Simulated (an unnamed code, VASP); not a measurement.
## AlZnPSe in VASP and in the unnamed code

```
Al P Zn Se
1.0
     3.89400    0.00000    0.00000
     0.00000    5.50695    0.00000
     0.00000    0.00000   16.04858
Al P Zn Se
4 4 4 4
Direct
  0.00000 0.00000 0.00000
  0.50000 0.50000 0.12132
  0.00000 0.00000 0.24264
  0.50000 0.50000 0.36396
  0.50000 0.25000 0.00000
  0.00000 0.75000 0.12132
  0.50000 0.25000 0.24264
  0.00000 0.75000 0.36396
  0.00000 0.00000 0.48644
  0.50000 0.50000 0.61680
  0.00000 0.00000 0.74716
  0.50000 0.50000 0.87751
  0.50000 0.25000 0.48644
  0.00000 0.75000 0.61680
  0.50000 0.25000 0.74716
  0.00000 0.75000 0.87751
```

Alike in both runs: task single point; functional PBE; k mesh 6 × 6 × 2; occupations gaussian, width 0.03 eV; no spin polarisation.

```csv
,VASP,unnamed code
version,VASP 6.6.1,unnamed code
potentials or method,"VASP PAW PBE potentials, release 64 (Al, P, Zn, Se), cutoff 400 eV","scalar-relativistic, plane waves, PAW"
valence electrons in the cell,104,144
```

```tsv
	VASP	unnamed code	unnamed code less VASP
gap on the k mesh at the Fermi level (eV)	1.83	1.82	-0.001
least direct gap on the mesh (eV)	1.83	1.82	-0.001
rms of the force components (eV/Å)	0.371	0.367	-0.0045
```

VASP's potentials hold 104 valence electrons a cell and the unnamed code's 144, so a difference there can come from the potentials and not from the codes. The unnamed code's warnings: structure snapped to symmetry.

Cost of the runs:

|  | VASP | unnamed code |
| --- | --- | --- |
| wall time | not given | 5.5 s |
| run on | 1 core | 8 threads |
| processor | AMD EPYC 7R43 (Zen 3) | AMD EPYC 9R45 (Zen 5) |
| launch command | `mpirun -np 1 vasp_std > vasp.out` | `dft run input.yaml --threads 8 --pin off --max-ram 22528MiB --backend cpu --events-out ev --progress --plain --runs-dir out` |

Each time is that of a single run on a shared host, so it is rough. A time includes anything else that the run computed. The unnamed code was a development build.
